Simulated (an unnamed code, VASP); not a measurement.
# MgO: VASP beside the unnamed code

INCAR

```
PREC = Accurate ; ENCUT = 840
EDIFF = 1E-6 ; ISMEAR = 0
SIGMA = 0.05 ; LREAL = False
LASPH = True ; NELM = 120
ALGO = Normal ; ISIF = 2
LWAVE = False ; LCHARG = False
NBANDS = 42 ; GGA_COMPAT = False
```

File KPOINTS:

```
regular mesh
0
Gamma
  6 6 6
```

File POSCAR:

```
MgO
1.0
    4.1607146133      0.0000000000      0.0000000000
    0.0000000000     -4.1607146133      0.0000000000
    0.0000000000      0.0000000000     -4.1607146133
Mg O
4 4
Direct
   -0.0353492667      1.0353492667      1.1249785309
    0.5000000000      0.5000000000      1.0000000000
    0.5000000000      1.0000000000      0.5000000000
    0.0000000000      0.5000000000      0.5000000000
    0.5000000000      0.0000000000      0.0000000000
    0.0000000000      0.5000000000      0.0000000000
    0.0000000000      0.0000000000      0.5000000000
    0.5000000000      0.5000000000      0.5000000000
```

Input for the unnamed code:

```yaml
crystal:
  lattice:
    - [4.1607146133, 0.0, 0.0]
    - [0.0, -4.1607146133, 0.0]
    - [0.0, 0.0, -4.1607146133]
  atoms:
    - { symbol: Mg, position: [-0.0353492667, 1.0353492667, 1.1249785309] }
    - { symbol: Mg, position: [0.5, 0.5, 1.0] }
    - { symbol: Mg, position: [0.5, 1.0, 0.5] }
    - { symbol: Mg, position: [0.0, 0.5, 0.5] }
    - { symbol: O, position: [0.5, 0.0, 0.0] }
    - { symbol: O, position: [0.0, 0.5, 0.0] }
    - { symbol: O, position: [0.0, 0.0, 0.5] }
    - { symbol: O, position: [0.5, 0.5, 0.5] }
basis:
  ecutwfc: 420
kpoints:
  mp_grid: { grid: [6, 6, 6] }
hamiltonian:
  xc: lda
  pseudopotentials: { kind: paw, paw: { folder: soft_1 } }
scf:
  occupations: { method: gaussian, width: 0.05 }
output:
  forces: true
  stress: true
  eigenvalues: true
```

Alike in both runs: task single point; functional LDA; k mesh 6 × 6 × 6; occupations gaussian, width 0.05 eV; no spin polarisation.

|  | VASP | unnamed code |
| --- | --- | --- |
| version | VASP 6.6.1 | unnamed code |
| potentials or method | VASP PAW LDA potentials, release 64 (Mg_sv, O) | scalar-relativistic, plane waves, PAW |
| plane-wave cutoff (eV) | 840 | 420 |
| valence electrons in the cell | 64 | 64 |

|  | VASP | unnamed code | unnamed code less VASP |
| --- | --- | --- | --- |
| gap on the k mesh at the Fermi level (eV) | 4.90 | 4.89 | -0.009 |
| least direct gap on the mesh (eV) | 4.90 | 4.89 | -0.009 |
| pressure (GPa) | 13.3 | 12.5 | -0.87 |
| traceless stress, the component that is largest in VASP (GPa) | 20.37 | 19.60 | -0.772 |
| rms of the force components (eV/Å) | 3.194 | 3.083 | -0.1110 |

The unnamed code warns that its potentials were made for another functional, while VASP's fit it. LDA's correlation is that of Perdew and Zunger in VASP and of Perdew and Wang (1992) in the unnamed code. Atom by atom the forces differ by 0.114 eV/Å (rms over components).

Cost of the runs:

- unnamed code: 17 s of wall time on 2 threads of an Arm Neoverse N1, started by `dft run input.yaml --threads 2 --pin off --max-ram 4096MiB --backend cpu --events-out ev --progress --plain --runs-dir out`.

Each time is that of a single run on a shared host, so it is rough. A time includes anything else that the run computed. The unnamed code was a development build.
